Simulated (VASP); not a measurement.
# NiO2 (R-3m) in VASP: single point with LDA

Aim: the single point of NiO2 with LDA.

Program: VASP 6.6.1. These are calculated values, not measurements. Logs are shortened: lines on timing, memory, paths and dates and some standing lists are left out, and cuts for length are marked.

### Step 1. The cell of the first run

It takes space group R-3m (No. 166, trigonal). Conventional cell: a = 2.758 Å, b = 2.758 Å, c = 14.147 Å, α = 90.00°, β = 90.00°, γ = 120.00°. Ni (site symmetry -3m) has 6 O at 1.84 Å within 2.4 Å. O (site symmetry 3m) has 3 Ni at 1.84 Å and 3 O at 2.44 Å within 2.5 Å.

### Step 2. Single point, LDA

The input, INCAR:

```
SYSTEM = NiO2
PREC     = Accurate       ! precision mode
ENCUT    = 700            ! plane-wave cutoff, eV
EDIFF    = 1E-6           ! SCF threshold, eV
ISMEAR   = 0              ! smearing method
SIGMA    = 0.02           ! smearing width, eV
LREAL    = .False.        ! projectors in reciprocal space
LASPH    = .True.         ! aspherical terms in the spheres
NELM     = 120            ! most SCF steps
ALGO     = Normal         ! electronic algorithm
ISIF     = 2              ! what is computed and relaxed
LWAVE    = .False.        ! write WAVECAR
LCHARG   = .False.        ! write CHGCAR
GGA      = CA             ! functional
NBANDS   = 22             ! bands
GGA_COMPAT= .False.
```

The input, KPOINTS:

```
Automatic mesh
0
Gamma
  12 12 12
  0 0 0
```

The input, POSCAR:

```
NiO2
1.0
    1.3788343964      0.7960704099      4.7157131405
   -1.3788343964      0.7960704099      4.7157131405
    0.0000000000     -1.5921408199      4.7157131405
Ni O
1 2
Direct
    0.0000000000      0.0000000000      0.0000000000
    0.6015090637      0.6015090637      0.6015090637
    0.3984909363      0.3984909363      0.3984909363
```

Potentials or basis: VASP PAW LDA potentials, release 64 (Ni_sv_GW, O).

Command:

```
$ cat potpaw_LDA.64/Ni_sv_GW/POTCAR potpaw_LDA.64/O/POTCAR > POTCAR
$ mpirun -np 1 vasp_std > vasp.out
```

OUTCAR:

```text
SYSTEM = NiO2
   PREC = Accurate
   ENCUT = 700
   EDIFF = 1E-6
   ISMEAR = 0
   LREAL = .False.
   LASPH = .True.
   NELM = 120
   ISIF = 2
   GGA = CA

 ion  position               nearest neighbor table
   1  0.000  0.000  0.000-   2 1.84   3 1.84   2 1.84   2 1.84   3 1.84   3 1.84
   2  0.602  0.602  0.602-   1 1.84   1 1.84   1 1.84
   3  0.398  0.398  0.398-   1 1.84   1 1.84   1 1.84

  LATTYP: Found a trigonal (rhomboedric) cell.
 ALAT       =     4.9772344544
 COS(alpha) =     0.8465107318

  Lattice vectors:

 A1 = (   1.3788343964,   0.7960704099,   4.7157131405)
 A2 = (  -1.3788343964,   0.7960704099,   4.7157131405)
 A3 = (   0.0000000000,  -1.5921408199,   4.7157131405)

Analysis of symmetry for initial positions (statically):
=====================================================================
 Subroutine PRICEL returns:
 Original cell was already a primitive cell.

 Routine SETGRP: Setting up the symmetry group for a
 trigonal (rhombohedral) supercell.

 Subroutine GETGRP returns: Found 12 space group operations
 (whereof 12 operations were pure point group operations)
 out of a pool of 12 trial point group operations.

The static configuration has the point symmetry D_3d.

Analysis of symmetry for dynamics (positions and initial velocities):
=====================================================================
 Subroutine PRICEL returns:
 Original cell was already a primitive cell.

 Routine SETGRP: Setting up the symmetry group for a
 trigonal (rhombohedral) supercell.

 Subroutine GETGRP returns: Found 12 space group operations
 (whereof 12 operations were pure point group operations)
 out of a pool of 12 trial point group operations.

The dynamic configuration has the point symmetry D_3d.

 Subroutine INISYM returns: Found 12 space group operations
 (whereof 12 operations are pure point group operations),
 and found     1 'primitive' translations

----------------------------------------------------------------------------------------

                                     Primitive cell

  volume of cell :      31.0572

  direct lattice vectors                    reciprocal lattice vectors
[... 83 lines left out ...]
   ISPIN  =      1    spin polarized calculation?
   LNONCOLLINEAR =      F non collinear calculations
   LSORBIT =      F    spin-orbit coupling
   LASPH  =      T    aspherical Exc in radial PAW
   ENCUT  =  700.0 eV  51.45 Ry    7.17 a.u.  10.74 10.74 10.74*2*pi/ulx,y,z
   NELM   =    120;   NELMIN=  2; NELMDL= -5     # of ELM steps
   EDIFF  = 0.1E-05   stopping-criterion for ELM
   LREAL  =      F    real-space projection
   EDIFFG = 0.1E-04   stopping-criterion for IOM
   NSW    =      0    number of steps for IOM
   IBRION =     -1    ionic relax: 0-MD 1-quasi-New 2-CG
   NFREE  =      0    steps in history (QN), initial steepest desc. (CG)
   ISIF   =      2    stress and relaxation
   ISYM   =      2    0-nonsym 1-usesym 2-fastsym
   POTIM  = 0.5000    time-step for ionic-motion
   TEBEG  =    0.0;   TEEND  =   0.0 temperature during run
   PSTRESS=    0.0 pullay stress
   NELECT =      30.0000    total number of electrons
   NUPDOWN=      -1.0000    fix difference up-down
   EMIN   =  10.00;   EMAX   =-10.00  energy-range for DOS
   EFERMI =   0.00;   METHOD = LEGACY
   ISMEAR =     0;   SIGMA  =   0.02  broadening in eV -4-tet -1-fermi 0-gaus
   EFERMI_NEDOS =   21; number of points for ismear=-14 and -15
   IALGO  =     38    algorithm
   IMIX   =      4    mixing-type and parameters
     AMIX     =   0.40;   BMIX     =  1.00
     AMIX_MAG =   1.60;   BMIX_MAG =  1.00
  volume/ion in A,a.u.               =      10.35        69.86
  Fermi-wavevector in a.u.,A,eV,Ry     =   1.618308  3.058159 35.632580  2.618921
  Thomas-Fermi vector in A             =   2.712592
   LORBIT       =      0    0 simple, 1 ext, 2 COOP (PROOUT), +10 PAW based schemes
   GGA     = CA    functional components
   LHFCALC =     F    Hartree Fock is set to
   AEXX    =    0.0000 exact exchange contribution
   IVDW    =     0    specifies the selected vdW correction
   LEPSILON=     F    determine dielectric tensor
   LRPA    =     F    only Hartree local field effects (RPA)
 non-spin polarized calculation
 Gauss-broadening in eV      SIGMA  =   0.02
  energy-cutoff  :      700.00
  volume of cell :       31.06
 maximum number of plane-waves:      1326
 NGX is ok and might be reduce to    48
   NGX = 21   NGY = 21   NGZ = 21

 number of electron      29.9999999 magnetization

 Free energy of the ion-electron system (eV)
  ---------------------------------------------------
  ext. energy  EPLUGINS =         0.00000000
  ---------------------------------------------------
  free energy    TOTEN  =       -21.05888060 eV

  energy without entropy =      -21.05888060  energy(sigma->0) =      -21.05888060

 E-fermi :   2.4811     XC(G=0): -11.5757

 val. band max:        2.1116855607   @ k =  -0.4167   0.5000   0.4167
 cond. band min:       3.0123967124   @ k =   0.4167   0.4167   0.1667
 fundamental gap:      0.9007111516
 Fermi energy:         2.4811424412

 k-point     1 :       0.0000    0.0000    0.0000
  band No.  band energies     occupation
      1    -101.2184      2.00000
      2     -62.2688      2.00000
      3     -62.2688      2.00000
      4     -61.9778      2.00000
      5     -17.8495      2.00000
      6     -15.0305      2.00000
[... 589 lines left out ...]
     21      18.7065      0.00000
     22      19.1004      0.00000

 [... further k-points ...]

------------------------ aborting loop because EDIFF is reached ----------------------------------------

  FORCE on cell =-STRESS in cart. coord.  units (eV):
  Direction    XX          YY          ZZ          XY          YZ          ZX
  --------------------------------------------------------------------------------------
  -------------------------------------------------------------------------------------
  Total        0.2691447      0.2691447      0.0408241      0.0000000     -0.0000000      0.0000000
  in kB       13.8846274     13.8846274      2.1060307      0.0000000     -0.0000000      0.0000000
  external PRESSURE =       9.9584285 kB  Pullay stress =       0.0000000 kB

 VOLUME and BASIS-vectors are now :
 -----------------------------------------------------------------------------
  energy-cutoff  :      700.00
  volume of cell :       31.06
      direct lattice vectors                 reciprocal lattice vectors
     1.378834396  0.796070410  4.715713141     0.362625128  0.209361715  0.070685668
    -1.378834396  0.796070410  4.715713141    -0.362625128  0.209361715  0.070685668
     0.000000000 -1.592140820  4.715713141     0.000000000 -0.418723431  0.070685668

 POSITION                                       TOTAL-FORCE (eV/Angst)
 -----------------------------------------------------------------------------------
      0.00000      0.00000      0.00000         0.000000      0.000000      0.000000
      0.00000     -0.00000      8.50963         0.000000      0.000000     -0.109426
      0.00000     -0.00000      5.63751         0.000000     -0.000000      0.109426
 -----------------------------------------------------------------------------------
    total drift:                                0.000000      0.000000     -0.000000

  FREE ENERGIE OF THE ION-ELECTRON SYSTEM (eV)
  ---------------------------------------------------
  free  energy   TOTEN  =       -21.0588805975 eV

  energy  without entropy=      -21.0588805975  energy(sigma->0) =      -21.05888060
```

stdout:

```text
POSCAR found type information on POSCAR NiO
 POSCAR found :  2 types and       3 ions
 scaLAPACK will be used
 LDA part: xc-table for (Slater(with rela. corr.)+CA(PZ))
 , standard interpolation
 POSCAR, INCAR and KPOINTS ok, starting setup
 FFT: planning ... GRIDC
 FFT: planning ... GRID_SOFT
 FFT: planning ... GRID
 WAVECAR not read
 entering main loop
```

Wall time 6.6 min (1 thread of Intel Xeon Platinum 8488C (Sapphire Rapids), shared host); peak memory 0.43 GiB.

Results:

```
Free energy            : -21.0589 eV
Pressure               : 1.0 GPa
Largest force          : 0.109 eV/Å
Band gap on the k mesh : 0.90 eV (least direct gap 1.16 eV)
```

Forces on the atoms (eV/Å):
```
Ni   0.000  0.000  0.000
O    0.000  0.000 -0.109
O    0.000  0.000  0.109
```

Caveat: the run has no spin polarisation. Spin polarisation is off, so any magnetic state and its effect on volume and gap are missing.
